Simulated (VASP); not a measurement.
Set up this calculation in VASP 6.6.1, as the native input.

```yaml
Task: single point
Functional: PBE
Potentials_or_basis: VASP PAW PBE potentials, release 64 (Pd, S, Te)
Cutoff: 520 eV
k_mesh: 12 × 12 × 1
Occupations: fermi-dirac, width 0.02 eV
Spin: no spin polarisation
Dipole_correction: yes
Further_INCAR_settings: ALGO = Normal; EDIFF = 1e-07; NBANDS = 18
```

The structure of TePdS lies in POSCAR:

```
TePdS
1.0
    3.8001845697      0.0000000000      0.0000000000
   -1.9000922849      3.2910563765      0.0000000000
    0.0000000000      0.0000000000     30.1798613056
Pd S Te
1 1 1
Direct
    0.0000000000      0.0000000000      0.3012841434
    0.3333333333      0.6666666667      0.3400539921
    0.6666666667      0.3333333333      0.2532981827
```

These files were run (other wordings do the same):

INCAR

```
SYSTEM = TePdS
  PREC = Accurate
  ENCUT = 520
  EDIFF = 1E-7
  ISMEAR = -1
  SIGMA = 0.02
  LREAL = .False.
  LASPH = .True.
  NELM = 80
  ALGO = Normal
  ISIF = 2
  LWAVE = .False.
  LCHARG = .True.
  LDIPOL = .True.
  IDIPOL = 3
  DIPOL = 0.5 0.5 0.298
  GGA = PE
  LELF = .True.
  LVHAR = .True.
  LVACPOTAV = .True.
  NBANDS = 18
```

KPOINTS

```
Automatic mesh
0
Gamma
  12 12 1
  0 0 0
```

Potentials or basis: VASP PAW PBE potentials, release 64 (Pd, S, Te).

Run with:

```sh
$ cat potpaw_PBE.64/Pd/POTCAR potpaw_PBE.64/S/POTCAR potpaw_PBE.64/Te/POTCAR > POTCAR
$ mpirun -np 1 vasp_std > vasp.out
```

Results of the run:

| Property | Result |
| --- | --- |
| Largest force | 0.022 eV/Å |
| Band gap on the k mesh | 0.44 eV (least direct gap 0.91 eV) |

Caveat: spin-orbit coupling is left out, which moves the levels of the heavy elements.

It took 2.9 min on 1 thread of Intel(R) Xeon(R) 6975P-C (Granite Rapids), on a shared host, peak memory 0.52 GiB.
